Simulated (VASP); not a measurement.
A run of VASP 6.6.1 is set up as follows.

INCAR

```
SYSTEM = CoPdO2
PREC = Accurate
ENCUT = 520
EDIFF = 1E-6
ISMEAR = 1
SIGMA = 0.0325
LREAL = .False.
LASPH = .True.
NELM = 150
ALGO = Normal
ISIF = 2
LWAVE = .False.
LCHARG = .False.
LNONCOLLINEAR = .True.
MAGMOM = 0.248 0.166 0.955 0.616 1.723 -2.377 0 0 0 0 0 0
LORBIT = 11
LMAXMIX = 4
LDAU = .True.
LDAUTYPE = 2
LDAUL = -1 2 -1
LDAUU = 0 5.44 0
LDAUJ = 0 0 0
LDAUPRINT = 1
GGA = PE
NBANDS = 45
```

The input KPOINTS:

```
Automatic mesh
0
Gamma
  7 7 7
  0 0 0
```

Contents of POSCAR:

```
CoPdO2
1.0
    1.4339280000      2.4836330000      0.0000000000
   -1.4339280000      2.4836330000      0.0000000000
    0.0000000000     -1.6557560000      6.0078800000
Pd Co O
1 1 2
Direct
    0.0000000000      0.0000000000      0.0000000000
    0.5000000000      0.5000000000      0.5000000000
    0.1121500000      0.1121500000      0.3364500000
    0.8878500000      0.8878500000      0.6635500000
```

Potentials or basis: VASP PAW PBE potentials, release 64 (Pd, Co, O).

Launch:

```sh
$ cat potpaw_PBE.64/Pd/POTCAR potpaw_PBE.64/Co/POTCAR potpaw_PBE.64/O/POTCAR > POTCAR
$ mpirun -np 1 vasp_ncl > vasp.out
```

(1) What does it give for the band gap on the k mesh?

(2) What does it give for the pressure?

(3) What does it give for the net moment?

(4) What does it give for the largest force?

Answers

(1) zero (bands 31 and 32 overlap by 1.38 eV).

(2) 14.9 GPa.

(3) 3.78 μB per cell.

(4) 1.474 eV/Å.

Caveat: the k points lie up to 0.36 Å⁻¹ apart, too coarse for converged energies and pressures of a metal; a cell with one magnetic atom can't hold antiferromagnetic order, which such compounds often take; forces of over 1 eV/Å act on the atoms, so gaps and moduli don't describe the material at rest.

Cost: the PBE+U single point behind this (4 atoms in its input) needed 50 min on one MPI rank of Intel Xeon Platinum 8259CL (Skylake/Cascade Lake). The host was shared with other jobs.
